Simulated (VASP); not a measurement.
Wanted: the native input for a VASP 6.6.1 run.

```yaml
Task: single point
Functional: PBE
Dispersion: D3(BJ)
Potentials_or_basis: VASP PAW PBE potentials, release 64 (Zr_sv, Se, Hf_pv, Te)
Cutoff: 400 eV
k_mesh: 9 × 9 × 1
Occupations: gaussian, width 0.05 eV
Spin: no spin polarisation
Dipole_correction: yes
Further_INCAR_settings: ALGO = Normal; EDIFF = 1e-06; NBANDS = 32; NELMDL = -8
```

The structure of HfZrTe2Se2 lies in POSCAR:

```
HfZrTe2Se2
1.0
    3.8100757173      0.0000000000      0.0000000000
   -1.9050378586      3.2996223615      0.0000000000
    0.0000000000      0.0000000000     24.3967315845
Zr Se Hf Te
1 2 1 2
Direct
    0.0000000000      0.0000000000      0.2486969825
    0.3333333333      0.6666666667      0.3129074036
    0.6666666667      0.3333333333      0.1844509370
    0.0000000000      0.3333333333      0.5253238071
    0.3333333333      1.0000000000      0.6021885894
    0.3333333333      1.0000000000      0.4489715671
```

This cell differs from its parent crystal: layers slid over each other, then relaxed in part.

The input as run:

INCAR

```
SYSTEM = HfZrTe2Se2
ALGO = Normal ; DIPOL = 0.5 0.5 0.387
EDIFF = 1E-6 ; ENCUT = 400
GGA = PE ; GGA_COMPAT = .FALSE.
IDIPOL = 3 ; ISIF = 2
ISMEAR = 0 ; IVDW = 12
LASPH = .TRUE. ; LCHARG = .TRUE.
LDIPOL = .TRUE. ; LELF = .TRUE.
LREAL = .FALSE. ; LVACPOTAV = .TRUE.
LVHAR = .TRUE. ; LWAVE = .FALSE.
NBANDS = 32 ; NELM = 120
NELMDL = -8 ; PREC = Accurate
SIGMA = 0.05
```

KPOINTS

```
k-points
0
G
  9 9 1
  0 0 0
```

Potentials or basis: VASP PAW PBE potentials, release 64 (Zr_sv, Se, Hf_pv, Te).

The run is started by

```sh
$ cat potpaw_PBE.64/Zr_sv/POTCAR potpaw_PBE.64/Se/POTCAR potpaw_PBE.64/Hf_pv/POTCAR potpaw_PBE.64/Te/POTCAR > POTCAR
$ mpirun -np 1 vasp_std > vasp.out
```

Results of the run:

```
Largest force              : 0.069 eV/Å
Band gap on the k mesh     : 0.08 eV (least direct gap 0.50 eV)
Dispersion energy per atom : -0.343 eV
```

Caveat: the cell differs from its parent crystal (layers slid over each other, then relaxed in part); semilocal functionals underestimate gaps, and a narrow one can read as zero; spin-orbit coupling is left out, which moves the levels of the heavy elements.

It took 18 min on 1 thread of Intel Xeon 8259CL, on a shared host, peak memory 0.57 GiB.
